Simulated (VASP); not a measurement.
Tl:

```xyz
2
Lattice="3.4560 0.0000 0.0000 -1.7280 2.9930 0.0000 0.0000 0.0000 5.5250" Properties=species:S:1:pos:R:3 pbc="T T T"
Tl    1.7280    0.9977    4.1438
Tl    0.0000    1.9953    1.3813
```

```yaml
Program: VASP 6.6.1
Task: relaxation of cell and atoms
Functional: PBEsol
Potentials_or_basis: VASP PAW PBE potentials, release 64 (Tl_d)
Cutoff: 600 eV
k_mesh: 9 × 9 × 5
Occupations: fermi-dirac, width 0.05 eV
Spin: no spin polarisation
```

At the start: pressure 0.2 GPa; volume 28.57 Å³/atom.

Where does the relaxation end?

Over 10 steps the energy falls by 3.7 meV/atom and the volume is 28.62 Å³/atom (+0.1 %); space group P6_3/mmc (No. 194, to 0.1 Å) before and after.

Step by step:
```csv
step,energy change (eV),largest force (eV/Å),pressure (GPa),volume (Å³)
1,0.0000,0.0000,0.22,57.15
2,-0.0030,0.0000,-0.04,57.47
3,-0.0052,0.0000,-0.45,58.03
4,-0.0074,0.0000,-0.03,57.36
5,-0.0074,0.0000,0.01,57.27
6,-0.0074,0.0000,0.12,57.10
7,-0.0074,0.0000,0.02,57.21
8,-0.0074,0.0000,0.08,57.16
9,-0.0075,0.0000,0.04,57.19
10,-0.0075,0.0000,0.00,57.23
```

Final structure:
```
Tl
1.0
     3.40200    0.00000    0.00000
    -1.70100    2.94622    0.00000
     0.00000    0.00000    5.70996
Tl
2
Direct
  0.66667 0.33333 0.75000
  0.33333 0.66667 0.25000
```

The cell as given is a measured one (28.57 Å³/atom); PBEsol puts the equilibrium volume +0.1 % from it, thermal expansion not counted.

Caveat: the PAW data sets were made with another functional, which shifts forces and pressure a little.

Run time: the PBEsol cell relaxation behind this (2 atoms in its input) took 2 min (wall time) on one MPI rank of Intel Xeon Platinum 8488C (Sapphire Rapids). Launch command: `mpirun -np 1 vasp_std > vasp.out`. The host was shared, so the time is rough.
